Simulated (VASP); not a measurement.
Ba3Ta:

```xyz
4
Lattice="5.0032 0.0000 0.0000 0.0000 5.0032 0.0000 0.0000 0.0000 4.9518" Properties=species:S:1:pos:R:3 pbc="T T T"
Ba    0.0000    2.5016    2.4759
Ba    2.5016    0.0000    2.4759
Ba    2.5016    2.5016    0.0000
Ta    0.0000    0.0000    0.0000
```

```yaml
Program: VASP 6.6.1
Task: relaxation of cell and atoms
Functional: PBE
Potentials_or_basis: VASP PAW PBE potentials, release 64 (Ba_sv, Ta_pv)
Cutoff: 600 eV
k_mesh: 4 × 4 × 4
Occupations: gaussian, width 0.1 eV
Spin: no spin polarisation
```

At the start: pressure 7.4 GPa; volume 30.99 Å³/atom.

Question: Where does the relaxation end?

Answer: Over 4 steps the energy falls by 175.2 meV/atom and the volume is 40.46 Å³/atom (+30.6 %); space group Pm-3m (No. 221, to 0.1 Å) before and after.

Step by step:
```
step  energy change (eV)  largest force (eV/Å)  pressure (GPa)  volume (Å³)
   1              0.0000                0.0000            7.44       123.95
   2             -0.6645                0.0000            1.26       151.59
   3             -0.6543                0.0000           -1.17       173.24
   4             -0.7008                0.0000           -0.07       161.83
```

Final structure:
```
CELL_PARAMETERS angstrom
5.46818 0.00000 0.00000
0.00000 5.46818 0.00000
0.00000 0.00000 5.41215
ATOMIC_POSITIONS crystal
Ba 0.00000 0.50000 0.50000
Ba 0.50000 0.00000 0.50000
Ba 0.50000 0.50000 0.00000
Ta 0.00000 0.00000 0.00000
```

Caveat: the volume moved by over 15 % at a fixed basis, so the end points are rough.

The PBE cell relaxation behind this (4 atoms in its input) needed 2 min on one MPI rank of Intel Xeon 6975P-C (Granite Rapids). Launch command: `mpirun -np 1 vasp_std > vasp.out`. The host was shared with other jobs, which can slow a run.
